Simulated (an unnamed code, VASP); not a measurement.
SiSe3 in VASP and in the unnamed code

```
Si Se
1.0
     5.78215    0.00000    0.00000
     0.00000    5.78215    0.00000
     0.00000    0.00000    5.78215
Si Se
2 6
Direct
  0.00000 0.00000 0.00000
  0.50000 0.50000 0.50000
  0.00000 0.50000 0.25000
  0.00000 0.50000 0.75000
  0.25000 0.00000 0.50000
  0.75000 0.00000 0.50000
  0.50000 0.75000 0.00000
  0.50000 0.25000 0.00000
```

Alike in both runs: task relaxation of cell and atoms; functional PBE; k mesh 4 × 4 × 4; occupations gaussian, width 0.1 eV; no spin polarisation.

```csv
,VASP,unnamed code
version,VASP 6.6.1,unnamed code
potentials or method,"VASP PAW PBE potentials, release 64 (Si, Se), cutoff 500 eV","scalar-relativistic, plane waves, PAW"
valence electrons in the cell,44,104
```

VASP gave:

| Quantity | Value |
| --- | --- |
| gap on the k mesh at the Fermi level, each at its own relaxed structure (eV) | none |
| relaxed volume (Å³/atom) | 20.10 |
| relaxed cell length with the largest relative difference (Å) | 5.437 |

Estimate the unnamed code's values.

gap on the k mesh at the Fermi level, each at its own relaxed structure (eV): none; relaxed volume (Å³/atom): 20.09; relaxed cell length with the largest relative difference (Å): 5.437.

A gap of «none» marks a metal or a gap that the smearing closes. VASP's potentials hold 44 valence electrons a cell and the unnamed code's 104, so a difference there can come from the potentials and not from the codes.

Noted on VASP's run: the volume moved by over 15 %.
